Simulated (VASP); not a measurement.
Wanted: the native input for a VASP 6.6.1 run.

| Quantity | Value |
| --- | --- |
| Task | single point |
| Functional | PBE |
| Potentials or basis | VASP PAW PBE potentials, release 64 (Sc_sv, F) |
| Cutoff | 600 eV |
| k mesh | 6 × 6 × 4 |
| Occupations | gaussian, width 0.1 eV |
| Spin | no spin polarisation |
| Dipole correction | no |
| Further INCAR settings | ALGO = Normal; EDIFF = 1e-06; NBANDS = 26 |

The structure of ScF lies in POSCAR:

```
ScF
1.0
    3.5012640464      0.0000000000      0.0000000000
    0.0000000000      3.5012640464      0.0000000000
    0.0000000000      0.0000000000      5.1799383539
Sc F
2 2
Direct
    0.5000000000      0.0000000000      0.7290467057
    0.0000000000      0.5000000000      0.2709532943
    0.5000000000      0.5000000000      0.0000000000
    0.0000000000      0.0000000000      0.0000000000
```

One way to write it, as run:

INCAR

```
SYSTEM = ScF
ALGO = Normal
EDIFF = 1E-6
ENCUT = 600
GGA = PE
GGA_COMPAT = .FALSE.
ISIF = 2
ISMEAR = 0
LASPH = .TRUE.
LCHARG = .FALSE.
LREAL = .FALSE.
LWAVE = .FALSE.
NBANDS = 26
NELM = 120
PREC = Accurate
SIGMA = 0.1
```

KPOINTS

```
k-points
0
G
  6 6 4
  0 0 0
```

Potentials or basis: VASP PAW PBE potentials, release 64 (Sc_sv, F).

Run with:

```console
$ cat potpaw_PBE.64/Sc_sv/POTCAR potpaw_PBE.64/F/POTCAR > POTCAR
$ mpirun -np 1 vasp_std > vasp.out
```

Results of the run:

```yaml
Pressure: 0.1 GPa
Largest_force: 0.023 eV/Å
Band_gap_on_the_k_mesh: zero (bands 18 and 19 overlap by 0.18 eV)
```

Run time: 31 s on 1 thread of Intel Xeon 8481C, on a shared host, peak memory 0.2 GiB.
